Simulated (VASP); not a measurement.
Wanted: the native input for a VASP 6.6.1 run.

```
Task                    : single point
Functional              : LDA
Potentials or basis     : VASP PAW LDA potentials, release 64 (Y_sv, I)
Cutoff                  : 520 eV
k mesh                  : 7 × 7 × 3
Occupations             : fermi-dirac, width 0.05 eV
Spin                    : collinear spin
Starting moments        : [0.2, 0.2, 0.0, 0.0] μB
Dipole correction       : no
k mesh for the DOS      : 11 × 11 × 5
Occupations for the DOS : tetrahedron
Further INCAR settings  : ALGO = Normal; EDIFF = 1e-06
```

YI:

```
CELL_PARAMETERS angstrom
3.95597 0.00000 0.00000
-1.97799 3.42597 0.00000
0.00000 0.00000 11.07948
ATOMIC_POSITIONS crystal
Y 0.66667 0.33333 0.62673
Y 0.33333 0.66667 0.37327
I 0.33333 0.66667 0.81998
I 0.66667 0.33333 0.18002
```

These files were run (other wordings do the same):

POSCAR

```
YI
1.0
    3.9559735753      0.0000000000      0.0000000000
   -1.9779867876      3.4259736129      0.0000000000
    0.0000000000      0.0000000000     11.0794760000
Y I
2 2
Direct
    0.6666666667      0.3333333333      0.6267270000
    0.3333333333      0.6666666667      0.3732730000
    0.3333333333      0.6666666667      0.8199750000
    0.6666666667      0.3333333333      0.1800250000
```

INCAR.step1

```
ALGO     = Normal         # electronic algorithm
EDIFF    = 1E-6           # SCF threshold, eV
ENCUT    = 520            # plane-wave cutoff, eV
GGA      = CA             # functional
ISIF     = 2              # what is computed and relaxed
ISMEAR   = -1             # smearing method
ISPIN    = 2              # spin polarisation
LASPH    = T              # aspherical terms in the spheres
LCHARG   = T              # write CHGCAR
LMAXMIX  = 4              # l up to which the mixer works
LREAL    = F              # projectors in reciprocal space
LWAVE    = F              # write WAVECAR
MAGMOM   = 0.2 0.2 0 0    # initial moments
NBANDS   = 30             # bands
NELM     = 150            # most SCF steps
PREC     = Accurate       # precision mode
SIGMA    = 0.05           # smearing width, eV
```

KPOINTS.step1

```
k-points
0
Gamma
  7 7 3
```

INCAR.step2

```
ALGO     = Normal         # electronic algorithm
EDIFF    = 1E-6           # SCF threshold, eV
ENCUT    = 520            # plane-wave cutoff, eV
GGA      = CA             # functional
ICHARG   = 11             # starting density
ISIF     = 2              # what is computed and relaxed
ISMEAR   = -5             # smearing method
ISPIN    = 2              # spin polarisation
LASPH    = T              # aspherical terms in the spheres
LCHARG   = F              # write CHGCAR
LMAXMIX  = 4              # l up to which the mixer works
LORBIT   = 11             # projections on sites
LREAL    = F              # projectors in reciprocal space
LWAVE    = F              # write WAVECAR
MAGMOM   = 0.2 0.2 0 0    # initial moments
NEDOS    = 2001           # points of the DOS
NELM     = 150            # most SCF steps
PREC     = Accurate       # precision mode
SIGMA    = 0.05           # smearing width, eV
```

KPOINTS.step2

```
k-points
0
Gamma
  11 11 5
```

Potentials or basis: VASP PAW LDA potentials, release 64 (Y_sv, I).

Run with:

```sh
$ cat potpaw_LDA.64/Y_sv/POTCAR potpaw_LDA.64/I/POTCAR > POTCAR
$ cp INCAR.step1 INCAR
$ cp KPOINTS.step1 KPOINTS
$ mpirun -np 1 vasp_std > vasp.out
$ cp INCAR.step2 INCAR
$ cp KPOINTS.step2 KPOINTS
$ mpirun -np 1 vasp_std > vasp.out
```

It gave:

- Net moment: 0.86 μB per cell
- Site moments: Y +0.28; I +0.01 μB
- Valence electrons inside the program's atomic spheres: Y 9.36; I 4.33

Caveat: a moment this small can come from the mesh or the smearing.

Run time: 10 min on 1 thread of Intel Xeon 8481C, on a shared host, peak memory 0.48 GiB.
